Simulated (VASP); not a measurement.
A run of VASP 6.6.1:

The input INCAR:

```
PREC = Accurate
ENCUT = 400
EDIFF = 1E-6
ISMEAR = 0
SIGMA = 0.02
LREAL = F
LASPH = T
NELM = 120
ALGO = Normal
ISIF = 2
LWAVE = F
LCHARG = F
LDIPOL = T
IDIPOL = 3
DIPOL = 0.5 0.5 0.500
GGA = PE
IVDW = 12
NBANDS = 19
GGA_COMPAT = F
NELMDL = -8
```

KPOINTS

```
regular mesh
0
Gamma
  9 9 1
```

POSCAR

```
ZrS2
1.0
    3.6010000000      0.0000000000      0.0000000000
   -1.8005000000      3.1185574790      0.0000000000
    0.0000000000      0.0000000000     32.0000000000
Zr S
1 2
Direct
    0.0000000000      0.0000000000      0.5000000000
    0.3333333333      0.6666666667      0.5503125000
    0.3333333333      0.6666666667      0.4496875000
```

Potentials or basis: VASP PAW PBE potentials, release 64 (Zr_sv, S).

Command:

```console
$ cat potpaw_PBE.64/Zr_sv/POTCAR potpaw_PBE.64/S/POTCAR > POTCAR
$ mpirun -np 1 vasp_std > vasp.out
```

Hardware: 1 thread of Intel(R) Xeon(R) 6975P-C (Granite Rapids), on a shared host.

Question: How long does it take, and how much memory?

Answer: Wall time 39 s on 1 thread of Intel(R) Xeon(R) 6975P-C (Granite Rapids) (shared host), peak memory 0.36 GiB. Counts: scf iterations 26, k points 12.
